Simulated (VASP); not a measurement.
Set up this calculation in VASP 6.6.1, as the native input.

```
Task                   : single point
Functional             : PBEsol
Dispersion             : D4
Potentials or basis    : VASP PAW PBE potentials, release 64 (S, W_sv, Se)
Cutoff                 : 400 eV
k mesh                 : 12 × 12 × 1
Occupations            : gaussian, width 0.04 eV
Spin                   : no spin polarisation
Dipole correction      : yes
Further INCAR settings : ALGO = Normal; EDIFF = 1e-06; NBANDS = 20; NELMDL = -8
```

The structure of WSeS lies in POSCAR:

```
WSeS
1.0
    3.1894747270      0.0000000000      0.0000000000
   -1.5947373635      2.7621661383      0.0000000000
    0.0000000000      0.0000000000     24.7600000000
S W Se
1 1 1
Direct
    0.3333333333      0.6666666667      0.5617840695
    0.6666666667      0.3333333333      0.6239005998
    0.3333333333      0.6666666667      0.6929558262
```

One way to write it, as run:

INCAR

```
  PREC = Accurate
  ENCUT = 400
  EDIFF = 1E-6
  ISMEAR = 0
  SIGMA = 0.04
  LREAL = F
  LASPH = T
  NELM = 120
  ALGO = Normal
  ISIF = 2
  LWAVE = F
  LCHARG = F
  LDIPOL = T
  IDIPOL = 3
  DIPOL = 0.5 0.5 0.626
  GGA = PS
  IVDW = 13
  NBANDS = 20
  GGA_COMPAT = F
  NELMDL = -8
```

KPOINTS

```
Automatic mesh
0
Gamma
  12 12 1
```

Potentials or basis: VASP PAW PBE potentials, release 64 (S, W_sv, Se).

Launch:

```sh
$ cat potpaw_PBE.64/S/POTCAR potpaw_PBE.64/W_sv/POTCAR potpaw_PBE.64/Se/POTCAR > POTCAR
$ mpirun -np 1 vasp_std > vasp.out
```

It gave:

```yaml
Largest_force: 0.075 eV/Å
Band_gap_on_the_k_mesh: 1.81 eV (least direct gap 1.90 eV)
Dispersion_energy_per_atom: -0.185 eV
```

Caveat: the PAW data sets were made with another functional, which shifts forces and pressure a little; spin-orbit coupling is left out, which moves the levels of the heavy elements.

It took 85 s on 1 thread of Intel Xeon 8481C, on a shared host, peak memory 0.32 GiB.
